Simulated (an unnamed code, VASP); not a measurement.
# Ti in VASP and in the unnamed code

```
Ti
1.0
     2.93846    0.00000    0.00000
    -1.46923    2.39209    0.00000
     0.00000    0.00000    4.65063
Ti
2
Direct
  0.33333 0.66667 0.25000
  0.66667 0.33333 0.75000
```

Change from the starting cell: strain -0.0600 x Voigt [0, 1, 0, 0, 0, 0], atoms carried along.

Alike in both runs: task single point; functional PBE; k mesh 24 × 24 × 14; occupations gaussian, width 0.15 eV; no spin polarisation.

|  | VASP | unnamed code |
| --- | --- | --- |
| version | VASP 6.6.1 | unnamed code |
| potentials or method | VASP PAW PBE potentials, release 64 (Ti_sv) | scalar-relativistic, plane waves, PAW |
| plane-wave cutoff (eV) | 520 | 420 |
| valence electrons in the cell | 24 | 24 |

The unnamed code gave:

* gap on the k mesh at the Fermi level (eV): none
* pressure (GPa): 7.8
* traceless stress, the component that is largest in VASP (GPa): 5.67
* rms of the force components (eV/Å): 0.097

Estimate VASP's values.

gap on the k mesh at the Fermi level (eV): none; pressure (GPa): 7.4; traceless stress, the component that is largest in VASP (GPa): 5.64; rms of the force components (eV/Å): 0.096.

Atom by atom the forces differ by 0.001 eV/Å (rms over components). A gap of «none» marks a metal or a gap that the smearing closes.

How long it took:

- unnamed code: 40 s of wall time on 1 thread of an Arm Neoverse V1, started by `dft run input.yaml --threads 1 --pin off --max-ram 2560MiB --backend cpu --events-out ev --progress --plain --runs-dir out`.

Each run was timed once on a shared host, so it is rough. A time includes anything else that the run computed. The unnamed code was a development build. These times show the scale of the cost.
